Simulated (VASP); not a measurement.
# NaP3 (P1) in VASP: relaxation of cell and atoms with PBE

Aim: the relaxation of cell and atoms of NaP3 with PBE.

Everything below comes from runs of VASP 6.6.1. Logs are shortened: lines on timing, memory, paths and dates and some standing lists are left out, and cuts for length are marked.

### 1 The cell of the first run

The typed cell holds 8 atoms: a = 5.708 Å, b = 6.051 Å, c = 5.891 Å, α = 120.57°, β = 88.29°, γ = 92.15°.

### 2 Relaxation of cell and atoms, PBE

File INCAR:

```
PREC = Accurate
ENCUT = 600
EDIFF = 1E-6
ISMEAR = 0
SIGMA = 0.2
LREAL = F
LASPH = T
NELM = 100
ALGO = Normal
ISIF = 3
LWAVE = F
LCHARG = F
GGA = PE
IBRION = 2
NSW = 80
EDIFFG = -0.025
```

File KPOINTS:

```
Automatic mesh
0
Gamma
  4 6 6
```

File POSCAR:

```
NaP3
1.0
   -0.1094476348      0.0355025284      5.7072007901
    6.0497382891      0.0174569052     -0.1115398885
   -3.0097510211      5.0635174083      0.0871037928
Na P
2 6
Direct
    0.4931672623      0.6621022903      0.3280279138
    0.5054320010      0.3430764704      0.6780676936
    0.0980127073      0.6583775111      0.6483892454
    0.0926065502      0.3407462606     -0.0044933359
    0.0971253464      0.9988353415      0.3466941508
    0.8987025729      1.0058545180      0.6543784221
    0.9031175380      0.6574537337     -0.0004927052
    0.9118360218      0.3335538745      0.3494286153
```

Potentials or basis: VASP PAW PBE potentials, release 64 (Na_pv, P).

Command:

```console
$ cat potpaw_PBE.64/Na_pv/POTCAR potpaw_PBE.64/P/POTCAR > POTCAR
$ mpirun -np 1 vasp_std > vasp.out
```

OUTCAR:

```text
PREC = Accurate
   ENCUT = 600
   EDIFF = 1E-6
   ISMEAR = 0
   LREAL = F
   LASPH = T
   NELM = 100
   ISIF = 3
   GGA = PE
   IBRION = 2
   NSW = 80
   EDIFFG = -0.025

 ion  position               nearest neighbor table
   1  0.493  0.662  0.328-
   2  0.505  0.343  0.678-
   3  0.098  0.658  0.648-   8 2.13   7 2.32   6 2.41
   4  0.093  0.341  0.996-   7 2.23   6 2.28   8 2.32
   5  0.097  0.999  0.347-   6 2.09   7 2.31   8 2.31
   6  0.899  0.006  0.654-   5 2.09   4 2.28   3 2.41
   7  0.903  0.657  1.000-   4 2.23   5 2.31   3 2.32
   8  0.912  0.334  0.349-   3 2.13   5 2.31   4 2.32

  LATTYP: Found a triclinic cell.
 ALAT       =     5.8911286545
 B/A-ratio  =     1.7220351039
 C/A-ratio  =     2.3039710771
 COS(alpha) =     0.0000614203
 COS(beta)  =     0.4660485944
 COS(gamma) =     0.8580640734

  Lattice vectors:

 A1 = (   3.0097510211,  -5.0635174083,  -0.0871037928)
 A2 = (  -0.0302362469, -10.1444917218,  -0.0626676971)
 A3 = (  12.2089242130,  -0.0005887180,  -5.9302805671)

Analysis of symmetry for initial positions (statically):
=====================================================================
 Subroutine PRICEL returns:
 Original cell was already a primitive cell.

 Routine SETGRP: Setting up the symmetry group for a
 triclinic supercell.

 Subroutine GETGRP returns: Found  1 space group operations
 (whereof  1 operations were pure point group operations)
 out of a pool of  2 trial point group operations.

The static configuration has the point symmetry C_1 .

Analysis of symmetry for dynamics (positions and initial velocities):
=====================================================================
 Subroutine PRICEL returns:
 Original cell was already a primitive cell.

 Routine SETGRP: Setting up the symmetry group for a
 triclinic supercell.

 Subroutine GETGRP returns: Found  1 space group operations
 (whereof  1 operations were pure point group operations)
 out of a pool of  2 trial point group operations.

The dynamic configuration has the point symmetry C_1 .

 Subroutine INISYM returns: Found  1 space group operations
 (whereof  1 operations are pure point group operations),
 and found     1 'primitive' translations

----------------------------------------------------------------------------------------

                                     Primitive cell

  volume of cell :     175.0595

  direct lattice vectors                    reciprocal lattice vectors
    -0.109447635  0.035502528  5.707200790     0.003234927 -0.001092473  0.175286078
     6.049738289  0.017456905 -0.111539889     0.165060539  0.098067905  0.002555338
    -3.009751021  5.063517408  0.087103793    -0.000591742  0.197160737 -0.001237817

  length of vectors
     5.708360542  6.050791622  5.891128655     0.175319329  0.192012565  0.197165510

  position of ions in fractional coordinates (direct lattice)
     0.493167262  0.662102290  0.328027914
     0.505432001  0.343076470  0.678067694
     0.098012707  0.658377511  0.648389245
     0.092606550  0.340746261  0.995506664
     0.097125346  0.998835341  0.346694151
     0.898702573  0.005854518  0.654378422
     0.903117538  0.657453734  0.999507295
     0.911836022  0.333553874  0.349428615

  ion indices of the primitive-cell ions
   primitive index   ion index
                 1           1
                 2           2
                 3           3
                 4           4
                 5           5
                 6           6
                 7           7
                 8           8

----------------------------------------------------------------------------------------

 KPOINTS: Automatic mesh

Automatic generation of k-mesh.
 Grid dimensions read from file:
 generate k-points for:    4    6    6

 Generating k-lattice:

  Cartesian coordinates                     Fractional coordinates (reciprocal lattice)
     0.000808732 -0.000273118  0.043821519     0.250000000  0.000000000  0.000000000
     0.027510090  0.016344651  0.000425890    -0.000000000  0.166666667  0.000000000
    -0.000098624  0.032860123 -0.000206303     0.000000000 -0.000000000  0.166666667

  Length of vectors
     0.043829832  0.032002094  0.032860918

  Shift w.r.t. Gamma in fractional coordinates (k-lattice)
     0.000000000  0.000000000  0.000000000

 Subroutine IBZKPT returns following result:
 ===========================================

 Found     76 irreducible k-points:

 Following reciprocal coordinates:
            Coordinates               Weight
  0.000000  0.000000  0.000000      1.000000
  0.250000  0.000000 -0.000000      2.000000
  0.500000  0.000000 -0.000000      1.000000
  0.000000  0.166667 -0.000000      2.000000
  0.250000  0.166667  0.000000      2.000000
  0.500000  0.166667  0.000000      2.000000
[... 16 lines left out ...]
 -0.000000  0.333333  0.166667      2.000000
  0.250000  0.333333  0.166667      2.000000
 [... further k-points ...]
   k-points           NKPTS =     76   k-points in BZ     NKDIM =     76   number of bands    NBANDS=     27
   number of dos      NEDOS =    301   number of ions     NIONS =      8
   total plane-waves  NPLWV = 110592
   dimension x,y,z NGX =    48 NGY =   48 NGZ =   48
   dimension x,y,z NGXF=    96 NGYF=   96 NGZF=   96
   ions per type =               2   6
   NGX,Y,Z   is equivalent  to a cutoff of  13.98, 13.19, 13.55 a.u.
   NGXF,Y,Z  is equivalent  to a cutoff of  27.96, 26.38, 27.09 a.u.
 SYSTEM =  unknown system
   PREC   = accura    normal or accurate (medium, high low for compatibility)
   ISTART =      0    job   : 0-new  1-cont  2-samecut
   ICHARG =      2    charge: 1-file 2-atom 10-const
   ISPIN  =      1    spin polarized calculation?
   LNONCOLLINEAR =      F non collinear calculations
   LSORBIT =      F    spin-orbit coupling
   LASPH  =      T    aspherical Exc in radial PAW
   ENCUT  =  600.0 eV  44.10 Ry    6.64 a.u.  11.40 12.08 11.77*2*pi/ulx,y,z
   NELM   =    100;   NELMIN=  2; NELMDL= -5     # of ELM steps
   EDIFF  = 0.1E-05   stopping-criterion for ELM
   LREAL  =      F    real-space projection
   EDIFFG = -.3E-01   stopping-criterion for IOM
   NSW    =     80    number of steps for IOM
   IBRION =      2    ionic relax: 0-MD 1-quasi-New 2-CG
   NFREE  =      1    steps in history (QN), initial steepest desc. (CG)
   ISIF   =      3    stress and relaxation
   ISYM   =      2    0-nonsym 1-usesym 2-fastsym
   POTIM  = 0.5000    time-step for ionic-motion
   TEBEG  =    0.0;   TEEND  =   0.0 temperature during run
   PSTRESS=    0.0 pullay stress
   NELECT =      44.0000    total number of electrons
   NUPDOWN=      -1.0000    fix difference up-down
   EMIN   =  10.00;   EMAX   =-10.00  energy-range for DOS
   EFERMI =   0.00;   METHOD = LEGACY
   ISMEAR =     0;   SIGMA  =   0.20  broadening in eV -4-tet -1-fermi 0-gaus
   EFERMI_NEDOS =   21; number of points for ismear=-14 and -15
   IALGO  =     38    algorithm
   IMIX   =      4    mixing-type and parameters
     AMIX     =   0.40;   BMIX     =  1.00
     AMIX_MAG =   1.60;   BMIX_MAG =  1.00
  volume/ion in A,a.u.               =      21.88       147.67
  Fermi-wavevector in a.u.,A,eV,Ry     =   1.033151  1.952372 14.522873  1.067401
  Thomas-Fermi vector in A             =   2.167384
   LORBIT       =      0    0 simple, 1 ext, 2 COOP (PROOUT), +10 PAW based schemes
   GGA     = PE    functional components
   LHFCALC =     F    Hartree Fock is set to
   AEXX    =    0.0000 exact exchange contribution
   IVDW    =     0    specifies the selected vdW correction
   LEPSILON=     F    determine dielectric tensor
   LRPA    =     F    only Hartree local field effects (RPA)
 conjugate gradient relaxation of ions
 non-spin polarized calculation
 Gauss-broadening in eV      SIGMA  =   0.20
  energy-cutoff  :      600.00
  volume of cell :      175.06
 maximum number of plane-waves:      5862
 NGX is ok and might be reduce to    48

--------------------------------------- Ionic step        1  -------------------------------------------

 number of electron      44.0000008 magnetization

 Free energy of the ion-electron system (eV)
  ---------------------------------------------------
  ext. energy  EPLUGINS =         0.00000000
  ---------------------------------------------------
  free energy    TOTEN  =       -35.66847808 eV

  energy without entropy =      -35.60828543  energy(sigma->0) =      -35.63838176

------------------------ aborting loop because EDIFF is reached ----------------------------------------

  FORCE on cell =-STRESS in cart. coord.  units (eV):
  Direction    XX          YY          ZZ          XY          YZ          ZX
  --------------------------------------------------------------------------------------
  -------------------------------------------------------------------------------------
  Total        0.5363411      3.6887094      2.6393660     -0.2931496     -0.5576848      1.9591290
  in kB        4.9086940     33.7597562     24.1559697     -2.6829602     -5.1040348     17.9303135
  external PRESSURE =      20.9414733 kB  Pullay stress =       0.0000000 kB
[... 107 lines left out ...]
  FREE ENERGIE OF THE ION-ELECTRON SYSTEM (eV)
  ---------------------------------------------------
  free  energy   TOTEN  =       -35.7876525787 eV

  energy  without entropy=      -35.7271352375  energy(sigma->0) =      -35.75739391

[... ionic steps 4 to 13 ...]

--------------------------------------- Ionic step       14  -------------------------------------------

 number of electron      44.0000018 magnetization

------------------------ aborting loop because EDIFF is reached ----------------------------------------
[... 79 lines left out ...]
--------------------------------------- Ionic step       16  -------------------------------------------

 number of electron      44.0000019 magnetization

 Free energy of the ion-electron system (eV)
  ---------------------------------------------------
  ext. energy  EPLUGINS =         0.00000000
  ---------------------------------------------------
  free energy    TOTEN  =       -35.82693624 eV

  energy without entropy =      -35.76899554  energy(sigma->0) =      -35.79796589

 E-fermi :   4.8999     XC(G=0):  -8.5665

 val. band max:        4.8975956174   @ k =   0.2500   0.0000   0.1667
 cond. band min:       4.9052366105   @ k =  -0.2500  -0.3333   0.1667
 fundamental gap:      0.0076409931
 Fermi energy:         4.8998549298

 k-point     1 :       0.0000    0.0000    0.0000
  band No.  band energies     occupation
      1     -20.3100      2.00000
      2     -20.3096      2.00000
      3     -20.2797      2.00000
      4     -20.2788      2.00000
      5     -20.2528      2.00000
      6     -20.2395      2.00000
[... 709 lines left out ...]
     26       6.5521      0.00000
     27       6.7131      0.00000

 [... further k-points ...]

------------------------ aborting loop because EDIFF is reached ----------------------------------------

  FORCE on cell =-STRESS in cart. coord.  units (eV):
  Direction    XX          YY          ZZ          XY          YZ          ZX
  --------------------------------------------------------------------------------------
  -------------------------------------------------------------------------------------
  Total        0.0027940      0.0168632      0.0453992     -0.0237574     -0.0287472      0.0100216
  in kB        0.0249208      0.1504096      0.4049342     -0.2119017     -0.2564083      0.0893868
  external PRESSURE =       0.1934215 kB  Pullay stress =       0.0000000 kB
[... 23 lines left out ...]
  FREE ENERGIE OF THE ION-ELECTRON SYSTEM (eV)
  ---------------------------------------------------
  free  energy   TOTEN  =       -35.8269362372 eV

  energy  without entropy=      -35.7689955381  energy(sigma->0) =      -35.79796589

 reached required accuracy - stopping structural energy minimisation
```

Run time: 44 min. Hardware: 1 thread of Intel Xeon 8259CL, shared host; peak memory 0.56 GiB.

Results:

- Free energy: -35.8269 eV
- Relaxed volume: 22.45 Å³/atom
- Relaxed cell: a = 5.844 Å, b = 5.961 Å, c = 5.960 Å, α = 120.09°, β = 89.78°, γ = 90.11°
- Space group after relaxing (to 0.1 Å): P-31m (No. 162)
- Energy gained by relaxing: 19.8 meV/atom
- Ionic steps: 16
- Pressure after relaxing: 0.0 GPa
- Largest force after relaxing: 0.017 eV/Å
- Band gap on the k mesh: zero (bands 22 and 23 overlap by 1.57 eV)

Forces on the atoms (eV/Å):
```
Na   0.005 -0.001 -0.014
Na  -0.010 -0.005  0.012
P   -0.006  0.001 -0.009
P    0.003  0.002  0.001
P   -0.005  0.001  0.004
P    0.012  0.008 -0.009
P    0.002 -0.012  0.001
P   -0.001  0.007  0.014
```

Step by step:
| step | energy change (eV) | largest force (eV/Å) | pressure (GPa) | volume (Å³) |
| --- | --- | --- | --- | --- |
| 1 | 0.0000 | 1.3722 | 2.09 | 175.06 |
| 2 | -0.0697 | 0.8720 | -1.32 | 182.36 |
| 3 | -0.1192 | 0.2445 | -0.14 | 179.31 |
| 4 | -0.1306 | 0.1875 | 0.07 | 179.14 |
| 5 | -0.1348 | 0.3034 | 0.29 | 178.96 |
| 6 | -0.1429 | 0.1963 | 0.18 | 179.43 |
| 7 | -0.1505 | 0.1222 | -0.02 | 180.48 |
| 8 | -0.1530 | 0.0705 | -0.08 | 180.61 |
| 9 | -0.1542 | 0.1162 | -0.14 | 180.76 |
| 10 | -0.1560 | 0.0525 | -0.03 | 180.34 |
| 11 | -0.1563 | 0.0697 | 0.05 | 180.10 |
| 12 | -0.1573 | 0.0432 | -0.03 | 180.05 |
| 13 | -0.1576 | 0.0699 | -0.09 | 180.02 |
| 14 | -0.1583 | 0.0270 | 0.02 | 179.60 |
| 15 | -0.1583 | 0.0288 | 0.03 | 179.56 |
| 16 | -0.1585 | 0.0171 | 0.02 | 179.63 |

Final structure:
```
Na P
1.0
    -0.00555    0.00947    5.84416
     5.96053   -0.00475   -0.00586
    -2.98428    5.15904    0.01175
Na P
2 6
Direct
  0.50094 0.66667 0.33397
  0.49912 0.33572 0.66805
  0.09638 0.65758 0.65692
  0.09621 0.34175 0.99964
  0.09664 0.00008 0.34173
  0.90365 0.99889 0.65724
  0.90387 0.65762 0.00063
  0.90320 0.34168 0.34183
```
